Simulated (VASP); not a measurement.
A run of VASP 6.6.1:

File POSCAR:

```
Ti
1.0
    2.9310645470      0.0000000000      0.0000000000
   -1.4655322735      2.5383763578      0.0000000000
    0.0000000000      0.0000000000      9.3710126135
Ti
4
Direct
    0.0000000000      0.0000000000      0.0000000000
    1.0000000000      0.0000000000      0.5000000000
    0.3333333333      0.6666666667      0.2500000000
    0.6666666667      0.3333333333      0.7500000000
```

File INCAR.step1:

```
ALGO = Normal ; EDIFF = 1E-4
ENCUT = 520 ; GGA = PE
ISMEAR = -1 ; LASPH = True
LCHARG = False ; LREAL = False
LWAVE = True ; NBANDS = 32
NELM = 60 ; PREC = Accurate
SIGMA = 0.1
```

File INCAR.step2:

```
ALGO = Normal ; EDIFF = 1E-6
ENCUT = 520 ; ISIF = 2
ISMEAR = -1 ; ISTART = 1
LASPH = True ; LCHARG = False
LMIXTAU = True ; LREAL = False
LWAVE = False ; METAGGA = R2SCAN
NBANDS = 32 ; NELM = 60
PREC = Accurate ; SIGMA = 0.1
```

File KPOINTS:

```
k-points
0
Gamma
  16 16 5
```

Potentials or basis: VASP PAW PBE potentials, release 64 (Ti_sv).

Launch:

```sh
$ cat potpaw_PBE.64/Ti_sv/POTCAR > POTCAR
$ cp INCAR.step1 INCAR
$ mpirun -np 1 vasp_std > vasp.out
$ cp INCAR.step2 INCAR
$ mpirun -np 1 vasp_std > vasp.out
```

Hardware: 1 thread of Intel Xeon 8259CL (shared host).

**Question.** Estimate the wall time of this run.

**Answer.** Wall time 9.5 min on 1 thread of Intel Xeon 8259CL, with other jobs on the host, peak memory 0.3 GiB. Counts: k points 90.
